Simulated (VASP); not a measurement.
# NaCdBr3 (Pm-3m) in VASP: further runs

Aim: see how the results for NaCdBr3 move with the level of theory and the settings. Levels: PBE, HSE06. Tasks: single point.

Everything below comes from runs of VASP 6.6.1. Logs are shortened: lines on timing, memory, paths and dates and some standing lists are left out, and cuts for length are marked.

## Step 1: The cell of the first run

It takes space group Pm-3m (No. 221, cubic). The conventional cell has a = 5.464 Å, b = 5.464 Å, c = 5.464 Å, α = 90.00°, β = 90.00°, γ = 90.00°. Na (site symmetry m-3m) has 12 Br at 3.86 Å and 8 Cd at 4.73 Å within 5.1 Å. Within 3.6 Å of Cd (site symmetry m-3m) lie 6 Br at 2.73 Å. Br (site symmetry 4/mmm) has 2 Cd at 2.73 Å within 3.6 Å.

## Step 2: Single point, PBE

INCAR reads:

```
SYSTEM = NaCdBr3
PREC = Accurate
ENCUT = 500
EDIFF = 1E-6
ISMEAR = 1
SIGMA = 0.001
LREAL = .FALSE.
LASPH = .TRUE.
NELM = 120
ALGO = Normal
ISIF = 2
LWAVE = .FALSE.
LCHARG = .FALSE.
GGA = PE
NBANDS = 28
GGA_COMPAT = .FALSE.
```

KPOINTS reads:

```
regular mesh
0
G
  4 4 4
  0 0 0
```

POSCAR reads:

```
NaCdBr3
1.0
    5.4640720765      0.0000000000      0.0000000000
    0.0000000000      5.4640720765      0.0000000000
    0.0000000000      0.0000000000      5.4640720765
Na Cd Br
1 1 3
Direct
    0.0000000000      0.0000000000      0.0000000000
    0.5000000000      0.5000000000      0.5000000000
    0.5000000000      0.5000000000      0.0000000000
    0.5000000000      0.0000000000      0.5000000000
    0.0000000000      0.5000000000      0.5000000000
```

Potentials or basis: VASP PAW PBE potentials, release 64 (Na_pv, Cd, Br).

The run is started by

```sh
$ cat potpaw_PBE.64/Na_pv/POTCAR potpaw_PBE.64/Cd/POTCAR potpaw_PBE.64/Br/POTCAR > POTCAR
$ mpirun -np 1 vasp_std > vasp.out
```

OUTCAR:

```text
SYSTEM = NaCdBr3
   PREC = Accurate
   ENCUT = 500
   EDIFF = 1E-6
   ISMEAR = 1
   LREAL = .FALSE.
   LASPH = .TRUE.
   NELM = 120
   ISIF = 2
   GGA = PE

 ion  position               nearest neighbor table
   1  0.000  0.000  0.000-
   2  0.500  0.500  0.500-   3 2.73   4 2.73   5 2.73   3 2.73   4 2.73   5 2.73
   3  0.500  0.500  0.000-   2 2.73   2 2.73
   4  0.500  0.000  0.500-   2 2.73   2 2.73
   5  0.000  0.500  0.500-   2 2.73   2 2.73

  LATTYP: Found a simple cubic cell.
 ALAT       =     5.4640720765

  Lattice vectors:

 A1 = (   5.4640720765,   0.0000000000,   0.0000000000)
 A2 = (   0.0000000000,   5.4640720765,   0.0000000000)
 A3 = (   0.0000000000,   0.0000000000,   5.4640720765)

Analysis of symmetry for initial positions (statically):
=====================================================================
 Subroutine PRICEL returns:
 Original cell was already a primitive cell.

 Routine SETGRP: Setting up the symmetry group for a
 simple cubic supercell.

 Subroutine GETGRP returns: Found 48 space group operations
 (whereof 48 operations were pure point group operations)
 out of a pool of 48 trial point group operations.

The static configuration has the point symmetry O_h .

Analysis of symmetry for dynamics (positions and initial velocities):
=====================================================================
 Subroutine PRICEL returns:
 Original cell was already a primitive cell.

 Routine SETGRP: Setting up the symmetry group for a
 simple cubic supercell.

 Subroutine GETGRP returns: Found 48 space group operations
 (whereof 48 operations were pure point group operations)
 out of a pool of 48 trial point group operations.

The dynamic configuration has the point symmetry O_h .

 Subroutine INISYM returns: Found 48 space group operations
 (whereof 48 operations are pure point group operations),
 and found     1 'primitive' translations

----------------------------------------------------------------------------------------

                                     Primitive cell

  volume of cell :     163.1358

  direct lattice vectors                    reciprocal lattice vectors
     5.464072076  0.000000000  0.000000000     0.183013691  0.000000000  0.000000000
     0.000000000  5.464072076  0.000000000     0.000000000  0.183013691  0.000000000
     0.000000000  0.000000000  5.464072076     0.000000000  0.000000000  0.183013691
[... 75 lines left out ...]
   EDIFF  = 0.1E-05   stopping-criterion for ELM
   LREAL  =      F    real-space projection
   EDIFFG = 0.1E-04   stopping-criterion for IOM
   NSW    =      0    number of steps for IOM
   IBRION =     -1    ionic relax: 0-MD 1-quasi-New 2-CG
   NFREE  =      0    steps in history (QN), initial steepest desc. (CG)
   ISIF   =      2    stress and relaxation
   ISYM   =      2    0-nonsym 1-usesym 2-fastsym
   POTIM  = 0.5000    time-step for ionic-motion
   TEBEG  =    0.0;   TEEND  =   0.0 temperature during run
   PSTRESS=    0.0 pullay stress
   NELECT =      40.0000    total number of electrons
   NUPDOWN=      -1.0000    fix difference up-down
   EMIN   =  10.00;   EMAX   =-10.00  energy-range for DOS
   EFERMI =   0.00;   METHOD = LEGACY
   ISMEAR =     1;   SIGMA  =   0.00  broadening in eV -4-tet -1-fermi 0-gaus
   EFERMI_NEDOS =   21; number of points for ismear=-14 and -15
   IALGO  =     38    algorithm
   IMIX   =      4    mixing-type and parameters
     AMIX     =   0.40;   BMIX     =  1.00
     AMIX_MAG =   1.60;   BMIX_MAG =  1.00
  volume/ion in A,a.u.               =      32.63       220.18
  Fermi-wavevector in a.u.,A,eV,Ry     =   1.024657  1.936321 14.285049  1.049921
  Thomas-Fermi vector in A             =   2.158455
   LORBIT       =      0    0 simple, 1 ext, 2 COOP (PROOUT), +10 PAW based schemes
   GGA     = PE    functional components
   LHFCALC =     F    Hartree Fock is set to
   AEXX    =    0.0000 exact exchange contribution
   IVDW    =     0    specifies the selected vdW correction
   LEPSILON=     F    determine dielectric tensor
   LRPA    =     F    only Hartree local field effects (RPA)
 non-spin polarized calculation
 Methfessel and Paxton  Order N= 1 SIGMA  =   0.00
  energy-cutoff  :      500.00
  volume of cell :      163.14
 maximum number of plane-waves:      4224
 NGX is ok and might be reduce to    40

 number of electron      40.0000003 magnetization

 Free energy of the ion-electron system (eV)
  ---------------------------------------------------
  ext. energy  EPLUGINS =         0.00000000
  ---------------------------------------------------
  free energy    TOTEN  =       -11.82254040 eV

  energy without entropy =      -11.82254040  energy(sigma->0) =      -11.82254040

 E-fermi :  -0.6374     XC(G=0):  -7.6866

 val. band max:       -0.6617380954   @ k =   0.5000   0.5000   0.5000
 cond. band min:       0.1761237512   @ k =   0.0000   0.0000   0.0000
 fundamental gap:      0.8378618466
 Fermi energy:        -0.6374144350

 k-point     1 :       0.0000    0.0000    0.0000
  band No.  band energies     occupation
      1     -24.3085      2.00000
      2     -24.3085      2.00000
      3     -24.3085      2.00000
      4     -14.3135      2.00000
      5     -13.7810      2.00000
      6     -13.7810      2.00000
[... 299 lines left out ...]
     27       7.7646      0.00000
     28       7.7646      0.00000

------------------------ aborting loop because EDIFF is reached ----------------------------------------

  FORCE on cell =-STRESS in cart. coord.  units (eV):
  Direction    XX          YY          ZZ          XY          YZ          ZX
  --------------------------------------------------------------------------------------
  -------------------------------------------------------------------------------------
  Total        0.9538765      0.9538765      0.9538765     -0.0000000     -0.0000000      0.0000000
  in kB        9.3681424      9.3681424      9.3681424     -0.0000000     -0.0000000      0.0000000
  external PRESSURE =       9.3681424 kB  Pullay stress =       0.0000000 kB

 VOLUME and BASIS-vectors are now :
 -----------------------------------------------------------------------------
  energy-cutoff  :      500.00
  volume of cell :      163.14
      direct lattice vectors                 reciprocal lattice vectors
     5.464072076  0.000000000  0.000000000     0.183013691  0.000000000  0.000000000
     0.000000000  5.464072076  0.000000000     0.000000000  0.183013691  0.000000000
     0.000000000  0.000000000  5.464072076     0.000000000  0.000000000  0.183013691

 POSITION                                       TOTAL-FORCE (eV/Angst)
 -----------------------------------------------------------------------------------
      0.00000      0.00000      0.00000         0.000000      0.000000      0.000000
      2.73204      2.73204      2.73204         0.000000      0.000000      0.000000
      2.73204      2.73204      0.00000         0.000000      0.000000      0.000000
      2.73204      0.00000      2.73204         0.000000      0.000000      0.000000
      0.00000      2.73204      2.73204         0.000000      0.000000      0.000000
 -----------------------------------------------------------------------------------
    total drift:                                0.000000      0.000000     -0.000000

  FREE ENERGIE OF THE ION-ELECTRON SYSTEM (eV)
  ---------------------------------------------------
  free  energy   TOTEN  =       -11.8225403953 eV

  energy  without entropy=      -11.8225403953  energy(sigma->0) =      -11.82254040
```

Run time: 37 s. Hardware: 1 thread of Intel Xeon 8481C, shared host; peak memory 0.25 GiB.

What came out:

- Free energy: -11.8225 eV
- Pressure: 0.9 GPa
- Band gap on the k mesh: 0.84 eV (least direct gap 1.40 eV)

## Step 3: Single point, PBE

Changes to INCAR since step 2:

```diff
@@ -5,3 +5,3 @@
 ISMEAR = 1
-SIGMA = 0.001
+SIGMA = 0.05
 LREAL = .FALSE.
@@ -12,4 +12,6 @@
 LWAVE = .FALSE.
-LCHARG = .FALSE.
+LCHARG = .TRUE.
 GGA = PE
+LELF = .TRUE.
+LVHAR = .TRUE.
 NBANDS = 28
```

KPOINTS is that of step 2.

POSCAR is that of step 2.

Potentials or basis: VASP PAW PBE potentials, release 64 (Na_pv, Cd, Br).

The run is started by

```sh
$ cat potpaw_PBE.64/Na_pv/POTCAR potpaw_PBE.64/Cd/POTCAR potpaw_PBE.64/Br/POTCAR > POTCAR
$ mpirun -np 1 vasp_std > vasp.out
```

Run time: 88 s. Hardware: 1 thread of Intel Xeon (Emerald Rapids), shared host; peak memory 0.25 GiB.

Results (log left out):

```
Free energy            : -11.8220 eV
Pressure               : 0.9 GPa
Band gap on the k mesh : 0.84 eV (least direct gap 1.40 eV)
```

Levels at points of the mesh, in eV from the valence-band top:
```
           k point  band 18  band 19  band 20  band 21  band 22  band 23
(0.00, 0.00, 0.00)    -0.56    -0.56    -0.56     0.84     3.19     7.08
(0.50, 0.00, 0.00)    -0.91    -0.62    -0.62     3.80     4.83     5.52
(0.50, 0.50, 0.00)    -0.95    -0.06    -0.01     5.06     5.58     6.31
(0.50, 0.50, 0.50)    -0.05     0.00     0.00     3.92     5.47     5.47
```

## Step 4: Single point, HSE06

POSCAR is that of step 3.

INCAR.step1 reads:

```
SYSTEM = NaCdBr3
PREC = Accurate
ENCUT = 400
EDIFF = 1E-5
ISMEAR = 0
SIGMA = 0.01
LREAL = .FALSE.
LASPH = .TRUE.
NELM = 120
ALGO = Normal
ISIF = 2
LWAVE = .TRUE.
NBANDS = 28
GGA = PE
GGA_COMPAT = .FALSE.
```

INCAR.step2 reads:

```
SYSTEM = NaCdBr3
PREC = Accurate
ENCUT = 400
EDIFF = 1E-6
ISMEAR = 0
SIGMA = 0.01
LREAL = .FALSE.
LASPH = .TRUE.
NELM = 120
ALGO = Normal
ISIF = 2
LWAVE = .FALSE.
LCHARG = .TRUE.
GGA = PE
LHFCALC = .TRUE.
HFSCREEN = 0.2079
PRECFOCK = Normal
LELF = .TRUE.
LVHAR = .TRUE.
NBANDS = 28
ISTART = 1
GGA_COMPAT = .FALSE.
```

KPOINTS reads:

```
Automatic mesh
0
G
  2 2 2
  0 0 0
```

The run is started by

```sh
$ cat potpaw_PBE.64/Na_pv/POTCAR potpaw_PBE.64/Cd/POTCAR potpaw_PBE.64/Br/POTCAR > POTCAR
$ cp INCAR.step1 INCAR
$ mpirun -np 1 vasp_std > vasp.out
$ cp INCAR.step2 INCAR
$ mpirun -np 1 vasp_std > vasp.out
```

It took 6.2 min on 1 thread of Intel Xeon (Emerald Rapids), shared host; peak memory 0.33 GiB.

It converged, with:

| Property | Result |
| --- | --- |
| Free energy | -14.6164 eV |
| Pressure | 0.2 GPa |
| Band gap on the k mesh | 1.97 eV (least direct gap 2.59 eV) |

Levels at points of the mesh, in eV from the valence-band top:
```
           k point  band 16  band 17  band 18  band 19  band 20  band 21  band 22  band 23  band 24  band 25
(0.00, 0.00, 0.00)    -0.86    -0.86    -0.62    -0.62    -0.62     1.97     4.26     8.14     8.14     9.04
(0.50, 0.00, 0.00)    -1.12    -1.12    -1.03    -0.71    -0.71     4.98     5.96     6.59     8.74     8.86
(0.50, 0.50, 0.00)    -1.38    -1.09    -1.09    -0.12    -0.01     6.22     6.98     7.51     7.51     7.97
(0.50, 0.50, 0.50)    -0.11    -0.11    -0.11     0.00     0.00     5.01     6.63     6.63     6.63     9.06
```

Caveat: the k points lie up to 0.57 Å⁻¹ apart; the PAW data sets were made with another functional, which shifts forces and pressure a little. A k mesh can miss the band edges.

## Step 5: The runs side by side

| level | k mesh | cutoff (eV) | smearing | grid for exact exchange (PRECFOCK) | share of exact exchange | screening parameter | gap on the mesh (eV) | pressure (GPa) |
| --- | --- | --- | --- | --- | --- | --- | --- | --- |
| PBE | 4 × 4 × 4 | 500 | methfessel-paxton 0.001 eV | - | - | - | 0.84 | 0.9 |
| PBE | 4 × 4 × 4 | 500 | methfessel-paxton 0.05 eV | - | - | - | 0.84 | 0.9 |
| HSE06 | 2 × 2 × 2 | 400 | gaussian 0.01 eV | Normal | 0.25 | 0.2079 1/Å | 1.97 | 0.2 |

Alike in all rows: task single point; potentials or basis VASP PAW PBE potentials, release 64 (Na_pv, Cd, Br); no spin polarisation; cell as given.

Caveats: some runs use coarse meshes; the PAW data sets were made with another functional, which shifts forces and pressure a little (at least some runs).

Absolute energies hang on the potentials; compare differences alone.
